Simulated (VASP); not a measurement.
# CmTe (P-6m2) in VASP: single point with PBE+U

Aim: the single point of CmTe with PBE+U.

Program: VASP 6.6.1. These are calculated values, not measurements. Logs are shortened: lines on timing, memory, paths and dates and some standing lists are left out, and cuts for length are marked.

## 1. The cell of the first run

It takes space group P-6m2 (No. 187, hexagonal). Conventional cell: a = 4.283 Å, b = 4.283 Å, c = 4.180 Å, α = 90.00°, β = 90.00°, γ = 120.00°. Cm (site symmetry -6m2) has 6 Te at 3.24 Å and 8 Cm at 4.18 to 4.28 Å within 4.3 Å. Te (site symmetry -6m2) has 6 Cm at 3.24 Å and 8 Te at 4.18 to 4.28 Å within 4.3 Å.

## 2. Single point, PBE+U, collinear spin

INCAR

```
SYSTEM = CmTe
PREC = Accurate
ENCUT = 520
EDIFF = 1E-7
ISMEAR = 0
SIGMA = 0.05
LREAL = .FALSE.
LASPH = .TRUE.
NELM = 150
ALGO = Normal
ISIF = 2
LWAVE = .FALSE.
LCHARG = .TRUE.
ISPIN = 2
MAGMOM = 7 0
LORBIT = 11
LMAXMIX = 6
LDAU = .TRUE.
LDAUTYPE = 2
LDAUL = 3 -1
LDAUU = 4 0
LDAUJ = 0 0
LDAUPRINT = 1
GGA = PE
LELF = .TRUE.
LVHAR = .TRUE.
NBANDS = 23
```

KPOINTS

```
regular mesh
0
G
  6 6 6
  0 0 0
```

POSCAR

```
CmTe
1.0
    4.2825345515      0.0000000000      0.0000000000
   -2.1412672757      3.7087837142      0.0000000000
    0.0000000000      0.0000000000      4.1795415479
Cm Te
1 1
Direct
    0.0000000000      0.0000000000      0.0000000000
    0.6666666667      0.3333333333      0.5000000000
```

Potentials or basis: VASP PAW PBE potentials, release 64 (Cm, Te).

On the command line:

```console
cat potpaw_PBE.64/Cm/POTCAR potpaw_PBE.64/Te/POTCAR > POTCAR
mpirun -np 1 vasp_std > vasp.out
```

OUTCAR:

```text
SYSTEM = CmTe
   PREC = Accurate
   ENCUT = 520
   EDIFF = 1E-7
   ISMEAR = 0
   LREAL = .FALSE.
   LASPH = .TRUE.
   NELM = 150
   ISIF = 2
   ISPIN = 2
   LORBIT = 11
   GGA = PE

 ion  position               nearest neighbor table
   1  0.000  0.000  0.000-   2 3.24   2 3.24   2 3.24   2 3.24   2 3.24   2 3.24
   2  0.667  0.333  0.500-   1 3.24   1 3.24   1 3.24   1 3.24   1 3.24   1 3.24

  LATTYP: Found a hexagonal cell.
 ALAT       =     4.2825345515
 C/A-ratio  =     0.9759504559

  Lattice vectors:

 A1 = (   4.2825345515,   0.0000000000,   0.0000000000)
 A2 = (  -2.1412672757,   3.7087837142,   0.0000000000)
 A3 = (   0.0000000000,   0.0000000000,   4.1795415479)

Analysis of symmetry for initial positions (statically):
=====================================================================
 Subroutine PRICEL returns:
 Original cell was already a primitive cell.

 Routine SETGRP: Setting up the symmetry group for a
 hexagonal supercell.

 Subroutine GETGRP returns: Found 12 space group operations
 (whereof 12 operations were pure point group operations)
 out of a pool of 24 trial point group operations.

The static configuration has the point symmetry D_3h.

Analysis of symmetry for dynamics (positions and initial velocities):
=====================================================================
 Subroutine PRICEL returns:
 Original cell was already a primitive cell.

 Routine SETGRP: Setting up the symmetry group for a
 hexagonal supercell.

 Subroutine GETGRP returns: Found 12 space group operations
 (whereof 12 operations were pure point group operations)
 out of a pool of 24 trial point group operations.

The dynamic configuration has the point symmetry D_3h.

Analysis of structural, dynamic, and magnetic symmetry:
=====================================================================
 Subroutine PRICEL returns:
 Original cell was already a primitive cell.

 Routine SETGRP: Setting up the symmetry group for a
 hexagonal supercell.

 Subroutine GETGRP returns: Found 12 space group operations
 (whereof 12 operations were pure point group operations)
 out of a pool of 24 trial point group operations.

The overall configuration has the point symmetry D_3h.

 Subroutine INISYM returns: Found 12 space group operations
 (whereof 12 operations are pure point group operations),
 and found     1 'primitive' translations

----------------------------------------------------------------------------------------

                                     Primitive cell

  volume of cell :      66.3836

  direct lattice vectors                    reciprocal lattice vectors
     4.282534552  0.000000000  0.000000000     0.233506581  0.134815087  0.000000000
[... 110 lines left out ...]
   LORBIT       =     11    0 simple, 1 ext, 2 COOP (PROOUT), +10 PAW based schemes
 LDA+U is selected, type is set to LDAUTYPE =  2
   angular momentum for each species LDAUL =     3   -1
   U (eV)           for each species LDAUU =   4.0  0.0
   J (eV)           for each species LDAUJ =   0.0  0.0
   GGA     = PE    functional components
   LHFCALC =     F    Hartree Fock is set to
   AEXX    =    0.0000 exact exchange contribution
   IVDW    =     0    specifies the selected vdW correction
   LEPSILON=     F    determine dielectric tensor
   LRPA    =     F    only Hartree local field effects (RPA)
 spin polarized calculation
 Gauss-broadening in eV      SIGMA  =   0.05
  energy-cutoff  :      520.00
  volume of cell :       66.38
 maximum number of plane-waves:      1806
 NGX is ok and might be reduce to    32
   NGX = 15   NGY = 15   NGZ = 15

atom =   1  type =  1  l = 3

 onsite density matrix

spin component  1

  0.9906 -0.0000  0.0000 -0.0000 -0.0000  0.0000  0.0000
 -0.0000  0.9913  0.0000 -0.0000  0.0000 -0.0000 -0.0000
  0.0000  0.0000  0.9908  0.0000  0.0000  0.0000  0.0000
 -0.0000 -0.0000  0.0000  0.9902  0.0000  0.0000 -0.0000
 -0.0000  0.0000  0.0000  0.0000  0.9908 -0.0000  0.0000
  0.0000 -0.0000  0.0000  0.0000 -0.0000  0.9913 -0.0000
  0.0000 -0.0000  0.0000 -0.0000  0.0000 -0.0000  0.9900

spin component  2

  0.0026 -0.0000  0.0000 -0.0000 -0.0000 -0.0000  0.0000
 -0.0000  0.0094 -0.0000 -0.0000  0.0000  0.0000  0.0000
  0.0000 -0.0000  0.0058  0.0000  0.0000  0.0000  0.0000
 -0.0000 -0.0000  0.0000  0.0037  0.0000  0.0000 -0.0000
 -0.0000  0.0000  0.0000  0.0000  0.0058  0.0000  0.0000
 -0.0000  0.0000  0.0000  0.0000  0.0000  0.0094  0.0000
  0.0000  0.0000  0.0000 -0.0000  0.0000  0.0000  0.0024

 occupancies and eigenvectors

  o =  0.0024  v =  0.0000  0.0000  0.0000  0.0000  0.0000  0.0000  0.0000 -0.0000 -0.0000 -0.0000 -0.0000 -0.0000 -0.0000  1.0000      0.0000  0.0000  0.0000  0.0000  0.0000  0.0000  0.0000  0.0000  0.0000  0.0000  0.0000  0.0000  0.0000  0.0000
  o =  0.0026  v =  0.0000  0.0000  0.0000  0.0000  0.0000  0.0000  0.0000  1.0000  0.0000 -0.0000  0.0000  0.0000  0.0000  0.0000      0.0000  0.0000  0.0000  0.0000  0.0000  0.0000  0.0000  0.0000  0.0000  0.0000  0.0000  0.0000  0.0000  0.0000
  o =  0.0037  v =  0.0000  0.0000  0.0000  0.0000  0.0000  0.0000  0.0000  0.0000 -0.0000 -0.0000 -1.0000 -0.0000  0.0000 -0.0000      0.0000  0.0000  0.0000  0.0000  0.0000  0.0000  0.0000  0.0000  0.0000  0.0000  0.0000  0.0000  0.0000  0.0000
  o =  0.0058  v =  0.0000  0.0000  0.0000  0.0000  0.0000  0.0000  0.0000 -0.0000  0.0000 -0.5867  0.0000  0.8098  0.0000 -0.0000      0.0000  0.0000  0.0000  0.0000  0.0000  0.0000  0.0000  0.0000  0.0000  0.0000  0.0000  0.0000  0.0000  0.0000
  o =  0.0058  v =  0.0000  0.0000  0.0000  0.0000  0.0000  0.0000  0.0000  0.0000 -0.0000 -0.8098  0.0000 -0.5867  0.0000 -0.0000      0.0000  0.0000  0.0000  0.0000  0.0000  0.0000  0.0000  0.0000  0.0000  0.0000  0.0000  0.0000  0.0000  0.0000
  o =  0.0094  v =  0.0000  0.0000  0.0000  0.0000  0.0000  0.0000  0.0000  0.0000 -0.9976  0.0000  0.0000  0.0000  0.0691 -0.0000      0.0000  0.0000  0.0000  0.0000  0.0000  0.0000  0.0000  0.0000  0.0000  0.0000  0.0000  0.0000  0.0000  0.0000
  o =  0.0094  v =  0.0000  0.0000  0.0000  0.0000  0.0000  0.0000  0.0000  0.0000 -0.0691 -0.0000 -0.0000 -0.0000 -0.9976 -0.0000      0.0000  0.0000  0.0000  0.0000  0.0000  0.0000  0.0000  0.0000  0.0000  0.0000  0.0000  0.0000  0.0000  0.0000
  o =  0.9900  v =  0.0000  0.0000  0.0000  0.0000  0.0000 -0.0000 -1.0000  0.0000  0.0000  0.0000  0.0000  0.0000  0.0000  0.0000      0.0000  0.0000  0.0000  0.0000  0.0000  0.0000  0.0000  0.0000  0.0000  0.0000  0.0000  0.0000  0.0000  0.0000
  o =  0.9902  v = -0.0000  0.0000  0.0000  1.0000  0.0000 -0.0000  0.0000  0.0000  0.0000  0.0000  0.0000  0.0000  0.0000  0.0000      0.0000  0.0000  0.0000  0.0000  0.0000  0.0000  0.0000  0.0000  0.0000  0.0000  0.0000  0.0000  0.0000  0.0000
  o =  0.9906  v =  1.0000  0.0000 -0.0000  0.0000  0.0000 -0.0000  0.0000  0.0000  0.0000  0.0000  0.0000  0.0000  0.0000  0.0000      0.0000  0.0000  0.0000  0.0000  0.0000  0.0000  0.0000  0.0000  0.0000  0.0000  0.0000  0.0000  0.0000  0.0000
  o =  0.9908  v =  0.0000 -0.0000  0.5866 -0.0000 -0.8098  0.0000  0.0000  0.0000  0.0000  0.0000  0.0000  0.0000  0.0000  0.0000      0.0000  0.0000  0.0000  0.0000  0.0000  0.0000  0.0000  0.0000  0.0000  0.0000  0.0000  0.0000  0.0000  0.0000
  o =  0.9908  v = -0.0000 -0.0000  0.8098 -0.0000  0.5866  0.0000  0.0000  0.0000  0.0000  0.0000  0.0000  0.0000  0.0000  0.0000      0.0000  0.0000  0.0000  0.0000  0.0000  0.0000  0.0000  0.0000  0.0000  0.0000  0.0000  0.0000  0.0000  0.0000
  o =  0.9913  v = -0.0000  0.9660  0.0000 -0.0000 -0.0000 -0.2585  0.0000  0.0000  0.0000  0.0000  0.0000  0.0000  0.0000  0.0000      0.0000  0.0000  0.0000  0.0000  0.0000  0.0000  0.0000  0.0000  0.0000  0.0000  0.0000  0.0000  0.0000  0.0000
  o =  0.9913  v = -0.0000 -0.2585  0.0000 -0.0000  0.0000 -0.9660 -0.0000  0.0000  0.0000  0.0000  0.0000  0.0000  0.0000  0.0000      0.0000  0.0000  0.0000  0.0000  0.0000  0.0000  0.0000  0.0000  0.0000  0.0000  0.0000  0.0000  0.0000  0.0000

 number of electron      24.0000000 magnetization       7.9265197

 Free energy of the ion-electron system (eV)
  ---------------------------------------------------
  ext. energy  EPLUGINS =         0.00000000
  ---------------------------------------------------
  free energy    TOTEN  =       -22.86635915 eV

  energy without entropy =      -22.86574203  energy(sigma->0) =      -22.86605059

 E-fermi :   8.0544     XC(G=0):  -9.7807

 val. band max:        8.0461775364   @ k =   0.5000  -0.0000   0.0000
 cond. band min:       8.0771976918   @ k =   0.3333   0.3333   0.1667
 fundamental gap:      0.0310201554
 Fermi energy:         8.0544185078

 spin component 1

 k-point     1 :       0.0000    0.0000    0.0000
  band No.  band energies     occupation
      1     -45.0921      1.00000
      2     -14.8053      1.00000
      3     -14.7969      1.00000
      4     -14.7969      1.00000
      5      -4.3510      1.00000
      6       2.1551      1.00000
[... 1241 lines left out ...]
     22      15.1994      0.00000
     23      16.5552      0.00000

 [... further k-points ...]
[... 5 lines left out ...]
  --------------------------------------------------------------------------------------
  -------------------------------------------------------------------------------------
  Total       -1.0908434     -1.0908434     -0.7859367     -0.0000000      0.0000000     -0.0000000
  in kB      -26.3276423    -26.3276423    -18.9686794     -0.0000000      0.0000000     -0.0000000
  external PRESSURE =     -23.8746547 kB  Pullay stress =       0.0000000 kB

 VOLUME and BASIS-vectors are now :
 -----------------------------------------------------------------------------
  energy-cutoff  :      520.00
  volume of cell :       66.38
      direct lattice vectors                 reciprocal lattice vectors
     4.282534552  0.000000000  0.000000000     0.233506581  0.134815087  0.000000000
    -2.141267276  3.708783714  0.000000000     0.000000000  0.269630174  0.000000000
     0.000000000  0.000000000  4.179541548     0.000000000  0.000000000  0.239260691

 POSITION                                       TOTAL-FORCE (eV/Angst)
 -----------------------------------------------------------------------------------
      0.00000      0.00000      0.00000        -0.000000      0.000000      0.000000
      2.14127      1.23626      2.08977         0.000000      0.000000      0.000000
 -----------------------------------------------------------------------------------
    total drift:                               -0.000000      0.000000      0.000000

  FREE ENERGIE OF THE ION-ELECTRON SYSTEM (eV)
  ---------------------------------------------------
  free  energy   TOTEN  =       -22.8663591503 eV

  energy  without entropy=      -22.8657420256  energy(sigma->0) =      -22.86605059

 total charge

# of ion       s       p       d       f       tot
--------------------------------------------------
    1        2.146   6.213   0.737   6.959  16.055
    2        1.339   2.087   0.029   0.000   3.455
--------------------------------------------------
tot          3.485   8.299   0.766   6.959  19.509

 magnetization (x)

# of ion       s       p       d       f       tot
--------------------------------------------------
    1        0.044  -0.089   0.386   6.882   7.223
    2       -0.008  -0.086   0.019   0.000  -0.075
--------------------------------------------------
tot          0.036  -0.175   0.404   6.882   7.148
```

Wall time 4.1 min (1 thread of AMD EPYC 7R43 (Zen 3), shared host); peak memory 0.22 GiB.

What came out:

```yaml
Free_energy: -22.8664 eV
Pressure: -2.4 GPa
Net_moment: 7.93 μB per cell
Site_moments: Cm +7.22; Te -0.07 μB
Valence_electrons_inside_the_program's_atomic_spheres: Cm 16.05; Te 3.46
```

Stress tensor (GPa, compression positive):
```
-2.63  0.00  0.00
 0.00 -2.63  0.00
 0.00  0.00 -1.90
```

Levels at points of the mesh, in eV from the Fermi level:
Spin up:
| k point | band 12 | band 13 | band 14 | band 15 | band 16 | band 17 | band 18 | band 19 | band 20 | band 21 |
| --- | --- | --- | --- | --- | --- | --- | --- | --- | --- | --- |
| (0.00, 0.00, 0.00) | -5.77 | -2.52 | -2.52 | -1.83 | -1.82 | 0.15 | 2.18 | 2.18 | 2.62 | 2.62 |
| (0.50, 0.00, 0.00) | -5.77 | -5.40 | -2.78 | -2.08 | -1.33 | 1.68 | 2.48 | 2.74 | 2.96 | 3.37 |
| (0.00, 0.00, 0.50) | -5.77 | -5.69 | -1.98 | -1.98 | 0.31 | 0.31 | 2.07 | 2.07 | 2.25 | 3.66 |
| (0.50, 0.00, 0.50) | -5.78 | -4.55 | -4.05 | -3.21 | -0.77 | 2.28 | 2.37 | 2.96 | 3.54 | 5.02 |
Spin down:
| k point | band 6 | band 7 | band 8 | band 9 | band 10 | band 11 |
| --- | --- | --- | --- | --- | --- | --- |
| (0.00, 0.00, 0.00) | -2.23 | -2.23 | -1.98 | -0.36 | 0.89 | 1.87 |
| (0.50, 0.00, 0.00) | -5.06 | -2.66 | -2.23 | -0.01 | 1.79 | 1.95 |
| (0.00, 0.00, 0.50) | -5.57 | -2.07 | -2.07 | 1.77 | 1.81 | 1.81 |
| (0.50, 0.00, 0.50) | -4.15 | -3.85 | -2.98 | 0.78 | 1.68 | 1.96 |

Eigenvalues of the final occupation matrices:
```
    site  spin  trace                         eigenvalues
site 1 f     1   6.94  0.99 0.99 0.99 0.99 0.99 0.99 0.99
site 1 f     2   0.04  0.00 0.00 0.00 0.01 0.01 0.01 0.01
```

Caveat: the magnetic or orbital state may not be the lowest; spin-orbit coupling is left out, which moves the levels of the heavy elements; the U is typed as a test and isn't derived for this compound.
